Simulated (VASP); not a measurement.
# Pt3F in VASP: notebook

The runs below take Pt3F through single point, with LDA.

All numbers are computed with VASP 6.6.1; they aren't measurements. Logs are shortened: lines on timing, memory, paths and dates and some standing lists are left out, and cuts for length are marked.

### 1 The cell of the first run

The cell holds a slab with vacuum, 4 atoms: a = 2.753 Å, b = 2.753 Å, c = 20.772 Å, α = 90.00°, β = 90.00°, γ = 90.00°.

### 2 Single point, LDA, collinear spin

Contents of INCAR:

```
PREC     = Accurate       # precision mode
ENCUT    = 520            # plane-wave cutoff, eV
EDIFF    = 1E-6           # SCF threshold, eV
ISMEAR   = 0              # smearing method
SIGMA    = 0.1            # smearing width, eV
LREAL    = False          # projectors in reciprocal space
LASPH    = True           # aspherical terms in the spheres
NELM     = 150            # most SCF steps
ALGO     = Normal         # electronic algorithm
ISIF     = 2              # what is computed and relaxed
LWAVE    = False          # write WAVECAR
LCHARG   = False          # write CHGCAR
ISPIN    = 2              # spin polarisation
MAGMOM   = 0 0 0 1        # initial moments
LORBIT   = 11             # projections on sites
LMAXMIX  = 4              # l up to which the mixer works
LDIPOL   = True         
IDIPOL   = 3            
DIPOL    = 0.5 0.5 0.327
GGA      = CA             # functional
NBANDS   = 30             # bands
```

Contents of KPOINTS:

```
regular mesh
0
Gamma
  10 10 1
```

Contents of POSCAR:

```
Pt3F
1.0
    2.7531447025      0.0000000000      0.0000000000
    0.0000000000      2.7531447025      0.0000000000
    0.0000000000      0.0000000000     20.7717313221
Pt F
3 1
Direct
    0.5000000000      0.5000000000      0.1925694078
    0.0000000000      0.0000000000      0.2833832765
    0.5000000000      0.5000000000      0.3741494246
    0.8333333333      0.5000000000      0.4559914229
```

Potentials or basis: VASP PAW LDA potentials, release 64 (Pt, F).

Command:

```sh
cat potpaw_LDA.64/Pt/POTCAR potpaw_LDA.64/F/POTCAR > POTCAR
mpirun -np 1 vasp_std > vasp.out
```

OUTCAR:

```text
PREC = Accurate
   ENCUT = 520
   EDIFF = 1E-6
   ISMEAR = 0
   LREAL = False
   LASPH = True
   NELM = 150
   ISIF = 2
   ISPIN = 2
   LORBIT = 11
   GGA = CA

 ion  position               nearest neighbor table
   1  0.500  0.500  0.193-   2 2.71   2 2.71   2 2.71   2 2.71
   2  0.000  0.000  0.283-   3 2.71   3 2.71   3 2.71   3 2.71   1 2.71   1 2.71   1 2.71   1 2.71

   3  0.500  0.500  0.374-   4 1.93   4 2.50   2 2.71   2 2.71   2 2.71   2 2.71
   4  0.833  0.500  0.456-   3 1.93   3 2.50

  LATTYP: Found a simple tetragonal cell.
 ALAT       =     2.7531447025
 C/A-ratio  =     7.5447292339

  Lattice vectors:

 A1 = (   2.7531447025,   0.0000000000,   0.0000000000)
 A2 = (   0.0000000000,   2.7531447025,   0.0000000000)
 A3 = (   0.0000000000,   0.0000000000,  20.7717313221)

Analysis of symmetry for initial positions (statically):
=====================================================================
 Subroutine PRICEL returns:
 Original cell was already a primitive cell.

 Routine SETGRP: Setting up the symmetry group for a
 simple tetragonal supercell.

 Subroutine GETGRP returns: Found  2 space group operations
 (whereof  2 operations were pure point group operations)
 out of a pool of 16 trial point group operations.

The static configuration has the point symmetry C_1h.

Analysis of symmetry for dynamics (positions and initial velocities):
=====================================================================
 Subroutine PRICEL returns:
 Original cell was already a primitive cell.

 Routine SETGRP: Setting up the symmetry group for a
 simple tetragonal supercell.

 Subroutine GETGRP returns: Found  2 space group operations
 (whereof  2 operations were pure point group operations)
 out of a pool of 16 trial point group operations.

The dynamic configuration has the point symmetry C_1h.

Analysis of structural, dynamic, and magnetic symmetry:
=====================================================================
 Subroutine PRICEL returns:
 Original cell was already a primitive cell.

 Routine SETGRP: Setting up the symmetry group for a
 simple tetragonal supercell.

 Subroutine GETGRP returns: Found  2 space group operations
 (whereof  2 operations were pure point group operations)
 out of a pool of 16 trial point group operations.

The overall configuration has the point symmetry C_1h.

 Subroutine INISYM returns: Found  2 space group operations
 (whereof  2 operations are pure point group operations),
 and found     1 'primitive' translations

----------------------------------------------------------------------------------------

                                     Primitive cell

  volume of cell :     157.4457

  direct lattice vectors                    reciprocal lattice vectors
     2.753144703  0.000000000  0.000000000     0.363221010  0.000000000  0.000000000
     0.000000000  2.753144703  0.000000000     0.000000000  0.363221010  0.000000000
     0.000000000  0.000000000 20.771731322     0.000000000  0.000000000  0.048142352

  length of vectors
     2.753144703  2.753144703 20.771731322     0.363221010  0.363221010  0.048142352

  position of ions in fractional coordinates (direct lattice)
     0.500000000  0.500000000  0.192569408
     0.000000000  0.000000000  0.283383276
     0.500000000  0.500000000  0.374149425
     0.833333333  0.500000000  0.455991423

  ion indices of the primitive-cell ions
   primitive index   ion index
                 1           1
                 2           2
                 3           3
                 4           4

----------------------------------------------------------------------------------------

 KPOINTS: regular mesh

Automatic generation of k-mesh.
 Grid dimensions read from file:
 generate k-points for:   10   10    1

 Generating k-lattice:

  Cartesian coordinates                     Fractional coordinates (reciprocal lattice)
     0.036322101  0.000000000  0.000000000     0.100000000  0.000000000  0.000000000
     0.000000000  0.036322101  0.000000000     0.000000000  0.100000000  0.000000000
     0.000000000  0.000000000  0.048142352     0.000000000  0.000000000  1.000000000

  Length of vectors
     0.036322101  0.036322101  0.048142352

  Shift w.r.t. Gamma in fractional coordinates (k-lattice)
     0.000000000  0.000000000  0.000000000

 Subroutine IBZKPT returns following result:
 ===========================================

 Found     36 irreducible k-points:

 Following reciprocal coordinates:
            Coordinates               Weight
  0.000000  0.000000  0.000000      1.000000
  0.100000  0.000000  0.000000      2.000000
  0.000000  0.100000  0.000000      2.000000
  0.200000  0.000000  0.000000      2.000000
  0.000000  0.200000  0.000000      2.000000
  0.300000  0.000000  0.000000      2.000000
[... 16 lines left out ...]
 -0.200000  0.300000  0.000000      4.000000
  0.400000  0.200000  0.000000      4.000000
 [... further k-points ...]
   k-points           NKPTS =     36   k-points in BZ     NKDIM =     36   number of bands    NBANDS=     30
   number of dos      NEDOS =    301   number of ions     NIONS =      4
   total plane-waves  NPLWV =  64000
   dimension x,y,z NGX =    20 NGY =   20 NGZ =  160
   dimension x,y,z NGXF=    40 NGYF=   40 NGZF=  320
   ions per type =               3   1
   NGX,Y,Z   is equivalent  to a cutoff of  12.08, 12.08, 12.81 a.u.
   NGXF,Y,Z  is equivalent  to a cutoff of  24.15, 24.15, 25.61 a.u.
 SYSTEM =  unknown system
   PREC   = accura    normal or accurate (medium, high low for compatibility)
   ISTART =      0    job   : 0-new  1-cont  2-samecut
   ICHARG =      2    charge: 1-file 2-atom 10-const
   ISPIN  =      2    spin polarized calculation?
   LNONCOLLINEAR =      F non collinear calculations
   LSORBIT =      F    spin-orbit coupling
   LASPH  =      T    aspherical Exc in radial PAW
   ENCUT  =  520.0 eV  38.22 Ry    6.18 a.u.   5.12  5.12 38.62*2*pi/ulx,y,z
   NELM   =    150;   NELMIN=  2; NELMDL= -5     # of ELM steps
   EDIFF  = 0.1E-05   stopping-criterion for ELM
   LREAL  =      F    real-space projection
   EDIFFG = 0.1E-04   stopping-criterion for IOM
   NSW    =      0    number of steps for IOM
   IBRION =     -1    ionic relax: 0-MD 1-quasi-New 2-CG
   NFREE  =      0    steps in history (QN), initial steepest desc. (CG)
   ISIF   =      2    stress and relaxation
   ISYM   =      2    0-nonsym 1-usesym 2-fastsym
   POTIM  = 0.5000    time-step for ionic-motion
   TEBEG  =    0.0;   TEEND  =   0.0 temperature during run
   PSTRESS=    0.0 pullay stress
   NELECT =      37.0000    total number of electrons
   NUPDOWN=      -1.0000    fix difference up-down
   EMIN   =  10.00;   EMAX   =-10.00  energy-range for DOS
   EFERMI =   0.00;   METHOD = LEGACY
   ISMEAR =     0;   SIGMA  =   0.10  broadening in eV -4-tet -1-fermi 0-gaus
   EFERMI_NEDOS =   21; number of points for ismear=-14 and -15
   IALGO  =     38    algorithm
   IMIX   =      4    mixing-type and parameters
     AMIX     =   0.40;   BMIX     =  1.00
     AMIX_MAG =   1.60;   BMIX_MAG =  1.00
  volume/ion in A,a.u.               =      39.36       265.62
  Fermi-wavevector in a.u.,A,eV,Ry     =   1.010257  1.909109 13.886364  1.020619
  Thomas-Fermi vector in A             =   2.143235
   LORBIT       =     11    0 simple, 1 ext, 2 COOP (PROOUT), +10 PAW based schemes
   GGA     = CA    functional components
   LHFCALC =     F    Hartree Fock is set to
   AEXX    =    0.0000 exact exchange contribution
   IVDW    =     0    specifies the selected vdW correction
   LEPSILON=     F    determine dielectric tensor
   LRPA    =     F    only Hartree local field effects (RPA)
 spin polarized calculation
 Gauss-broadening in eV      SIGMA  =   0.10
  energy-cutoff  :      520.00
  volume of cell :      157.45
 maximum number of plane-waves:      4280
   NGX = 11   NGY = 11   NGZ = 77

 dipolmoment           0.000000      0.000000     -0.111902 electrons x Angstroem

 number of electron      37.0000005 magnetization       0.0000691

 dipolmoment           0.000000      0.000000      0.114893 electrons x Angstroem

 Free energy of the ion-electron system (eV)
  ---------------------------------------------------
  ext. energy  EPLUGINS =         0.00000000
  ---------------------------------------------------
  free energy    TOTEN  =       -24.25787521 eV

  energy without entropy =      -24.22192348  energy(sigma->0) =      -24.23989934

 E-fermi :  -1.6823     XC(G=0):  -5.3187

 val. band max:       -1.6922486348   @ k =   0.4000   0.2000   0.0000
 cond. band min:      -1.6802121017   @ k =   0.0000   0.2000   0.0000
 fundamental gap:      0.0120365331
 Fermi energy:        -1.6823006208

 spin component 1

 k-point     1 :       0.0000    0.0000    0.0000
  band No.  band energies     occupation
      1     -23.8712      1.00000
      2     -11.2701      1.00000
      3      -8.9072      1.00000
      4      -8.5735      1.00000
      5      -8.3618      1.00000
      6      -7.3232      1.00000
[... 22 lines left out ...]
     29      11.3349      0.00000
     30      11.3869      0.00000

 k-point     2 :       0.1000    0.0000    0.0000
  band No.  band energies     occupation
      1     -23.8461      1.00000
      2     -11.0262      1.00000
      3      -8.6804      1.00000
      4      -8.4214      1.00000
      5      -8.1792      1.00000
      6      -7.3286      1.00000
[... 718 lines left out ...]
 k-point    24 :       0.4000    0.2000    0.0000
  band No.  band energies     occupation
      1     -23.5524      1.00000
      2      -8.4926      1.00000
      3      -8.0334      1.00000
      4      -7.6362      1.00000
      5      -7.3093      1.00000
      6      -6.6254      1.00000
[... 22 lines left out ...]
     29      10.5649      0.00000
     30      11.2184      0.00000

 [... further k-points ...]

 spin component 2

 k-point     1 :       0.0000    0.0000    0.0000
  band No.  band energies     occupation
      1     -23.8712      1.00000
      2     -11.2701      1.00000
      3      -8.9072      1.00000
      4      -8.5735      1.00000
      5      -8.3618      1.00000
      6      -7.3232      1.00000
[... 22 lines left out ...]
     29      11.3398      0.00000
     30      11.3874      0.00000

 k-point     2 :       0.1000    0.0000    0.0000
  band No.  band energies     occupation
      1     -23.8461      1.00000
      2     -11.0262      1.00000
      3      -8.6804      1.00000
      4      -8.4214      1.00000
      5      -8.1792      1.00000
      6      -7.3286      1.00000
[... 718 lines left out ...]
 k-point    24 :       0.4000    0.2000    0.0000
  band No.  band energies     occupation
      1     -23.5524      1.00000
      2      -8.4926      1.00000
      3      -8.0334      1.00000
      4      -7.6362      1.00000
      5      -7.3093      1.00000
      6      -6.6254      1.00000
[... 22 lines left out ...]
     29      10.5686      0.00000
     30      11.2205      0.00000

 [... further k-points ...]

------------------------ aborting loop because EDIFF is reached ----------------------------------------

 vacuum level on the upper side and lower side of the slab       (xc-potential included)         1.171        -1.493

  FORCE on cell =-STRESS in cart. coord.  units (eV):
  Direction    XX          YY          ZZ          XY          YZ          ZX
  --------------------------------------------------------------------------------------
  -------------------------------------------------------------------------------------
  Total       -1.1325909     -2.3599496      0.7111578      0.0000000      0.0000000     -0.4567462
  in kB      -11.5253166    -24.0149974      7.2367865      0.0000000      0.0000000     -4.6478783
  external PRESSURE =      -9.4345092 kB  Pullay stress =       0.0000000 kB

 VOLUME and BASIS-vectors are now :
 -----------------------------------------------------------------------------
  energy-cutoff  :      520.00
  volume of cell :      157.45
      direct lattice vectors                 reciprocal lattice vectors
     2.753144703  0.000000000  0.000000000     0.363221010  0.000000000  0.000000000
     0.000000000  2.753144703  0.000000000     0.000000000  0.363221010  0.000000000
     0.000000000  0.000000000 20.771731322     0.000000000  0.000000000  0.048142352

 POSITION                                       TOTAL-FORCE (eV/Angst)
 -----------------------------------------------------------------------------------
      1.37657      1.37657      4.00000         0.005600      0.000000     -0.008339
      0.00000      0.00000      5.88636         0.438998      0.000000     -0.334103
      1.37657      1.37657      7.77173        -0.673329      0.000000      0.270868
      2.29429      1.37657      9.47173         0.228731      0.000000      0.071574
 -----------------------------------------------------------------------------------
    total drift:                               -0.000714      0.000000     -0.000328

  FREE ENERGIE OF THE ION-ELECTRON SYSTEM (eV)
  ---------------------------------------------------
  free  energy   TOTEN  =       -24.2578752071 eV

  energy  without entropy=      -24.2219234775  energy(sigma->0) =      -24.23989934

 vacuum level on the upper side and lower side of the slab         6.878         4.142

 total charge

# of ion       s       p       d       tot
------------------------------------------
    1        0.644   0.455   8.059   9.158
    2        0.659   0.675   8.066   9.400
    3        0.638   0.602   7.998   9.238
    4        1.743   4.230   0.000   5.973
--------------------------------------------------
tot          3.685   5.961  24.123  33.770

 magnetization (x)

# of ion       s       p       d       tot
------------------------------------------
    1        0.000   0.000   0.000   0.000
    2        0.000  -0.000   0.000   0.000
    3        0.000   0.000   0.000   0.000
    4        0.000   0.000   0.000   0.000
--------------------------------------------------
tot          0.000   0.000   0.000   0.000
```

Run time: 13 min. Hardware: 1 thread of Intel Xeon 8259CL, shared host; peak memory 0.39 GiB.

What came out:

* Free energy: -24.2579 eV
* Largest force: 0.726 eV/Å
* Net moment: 0.00 μB per cell
* Valence electrons inside the program's atomic spheres: Pt 9.16, 9.40, 9.24; F 5.97

Forces in eV/Å, atoms in the order of the input:
```
Pt   0.006  0.000 -0.008
Pt   0.439  0.000 -0.334
Pt  -0.673  0.000  0.271
F    0.229  0.000  0.072
```

Caveat: spin-orbit coupling is left out, which moves the levels of the heavy elements.

### 3 Single point, LDA, collinear spin

Contents of INCAR:

```
SYSTEM = Pt3F
ALGO = Normal
DIPOL = 0.5 0.5 0.336
EDIFF = 1E-6
ENCUT = 520
IDIPOL = 3
ISIF = 2
ISMEAR = 0
ISPIN = 2
LASPH = .True.
LCHARG = .False.
LDIPOL = .True.
LMAXMIX = 4
LORBIT = 11
LREAL = .False.
LWAVE = .False.
MAGMOM = 0 0 0 1
NBANDS = 30
NELM = 150
PREC = Accurate
SIGMA = 0.1
```

Contents of KPOINTS:

```
k-points
0
Gamma
  10 10 1
  0 0 0
```

POSCAR, as its differences from that of step 2:

```diff
@@ -11,2 +11,2 @@
     0.5000000000      0.5000000000      0.3741494246
-    0.8333333333      0.5000000000      0.4559914229
+    0.8333333333      0.5000000000      0.4940238810
```

Potentials or basis: VASP PAW LDA potentials, release 64 (Pt, F).

Command:

```sh
cat potpaw_LDA.64/Pt/POTCAR potpaw_LDA.64/F/POTCAR > POTCAR
mpirun -np 1 vasp_std > vasp.out
```

OUTCAR:

```text
SYSTEM = Pt3F
   EDIFF = 1E-6
   ENCUT = 520
   ISIF = 2
   ISMEAR = 0
   ISPIN = 2
   LASPH = .True.
   LORBIT = 11
   LREAL = .False.
   NELM = 150
   PREC = Accurate

 ion  position               nearest neighbor table
   1  0.500  0.500  0.193-   2 2.71   2 2.71   2 2.71   2 2.71
   2  0.000  0.000  0.283-   3 2.71   3 2.71   3 2.71   3 2.71   1 2.71   1 2.71   1 2.71   1 2.71

   3  0.500  0.500  0.374-   4 2.65   2 2.71   2 2.71   2 2.71   2 2.71
   4  0.833  0.500  0.494-   3 2.65

  LATTYP: Found a simple tetragonal cell.
 ALAT       =     2.7531447025
 C/A-ratio  =     7.5447292339

  Lattice vectors:

[... 1817 lines left out ...]
     0.000000000  2.753144703  0.000000000     0.000000000  0.363221010  0.000000000
     0.000000000  0.000000000 20.771731322     0.000000000  0.000000000  0.048142352

 POSITION                                       TOTAL-FORCE (eV/Angst)
 -----------------------------------------------------------------------------------
      1.37657      1.37657      4.00000         0.010205      0.000000      0.003746
      0.00000      0.00000      5.88636         0.106015      0.000000     -0.146992
      1.37657      1.37657      7.77173         0.172245      0.000000      1.997273
      2.29429      1.37657     10.26173        -0.288464      0.000000     -1.854027
 -----------------------------------------------------------------------------------
    total drift:                               -0.000738      0.000000     -0.000470

  FREE ENERGIE OF THE ION-ELECTRON SYSTEM (eV)
  ---------------------------------------------------
  free  energy   TOTEN  =       -22.4520617232 eV

  energy  without entropy=      -22.4081323935  energy(sigma->0) =      -22.43009706

 vacuum level on the upper side and lower side of the slab         7.978         3.438

 total charge

# of ion       s       p       d       tot
------------------------------------------
    1        0.646   0.454   8.056   9.155
    2        0.654   0.666   8.059   9.378
    3        0.603   0.450   8.005   9.058
    4        1.749   4.051   0.000   5.800
--------------------------------------------------
tot          3.651   5.620  24.121  33.391

 magnetization (x)

# of ion       s       p       d       tot
------------------------------------------
    1        0.001  -0.000   0.102   0.103
    2       -0.001  -0.002   0.153   0.150
    3       -0.001  -0.006   0.198   0.192
    4        0.002   0.510   0.000   0.512
--------------------------------------------------
tot          0.001   0.503   0.453   0.957
```

Wall time 14 min (1 thread of Intel Xeon 8259CL, shared host); peak memory 0.39 GiB.

Results:

- Free energy: -22.4521 eV
- Largest force: 2.005 eV/Å
- Band gap on the k mesh: zero (filled and empty bands overlap)
- Net moment: 1.01 μB per cell
- Site moments: Pt +0.10, +0.15, +0.19; F +0.51 μB
- Valence electrons inside the program's atomic spheres: Pt 9.15, 9.38, 9.06; F 5.80

Forces in eV/Å, atoms in the order of the input:
```
Pt   0.010  0.000  0.004
Pt   0.106  0.000 -0.147
Pt   0.172  0.000  1.997
F   -0.288  0.000 -1.854
```

Levels at points of the mesh, in eV from the Fermi level:
Spin up:
```csv
k point,band 15,band 16,band 17,band 18,band 19,band 20,band 21,band 22,band 23,band 24
"(0.00, 0.00, 0.00)",-1.51,-0.92,-0.89,-0.45,0.05,0.08,0.10,0.48,3.25,6.08
"(0.50, 0.00, 0.00)",-1.17,-0.79,-0.37,-0.32,-0.03,0.89,1.81,1.90,4.27,5.29
"(0.00, 0.50, 0.00)",-1.15,-0.77,-0.37,-0.24,-0.02,0.77,1.82,1.84,4.27,5.58
"(0.50, 0.50, 0.00)",-0.59,-0.09,0.30,0.82,0.90,3.68,3.77,7.68,7.78,8.05
```
Spin down:
```tsv
k point	band 16	band 17	band 18	band 19	band 20	band 21
(0.00, 0.00, 0.00)	-0.37	0.03	0.04	0.14	0.22	0.29
(0.50, 0.00, 0.00)	-0.29	-0.15	0.04	0.31	0.97	1.88
(0.00, 0.50, 0.00)	-0.28	-0.05	0.07	0.27	0.81	1.91
(0.50, 0.50, 0.00)	0.16	0.40	0.93	0.95	3.71	3.82
```

Caveat: spin-orbit coupling is left out, which moves the levels of the heavy elements.
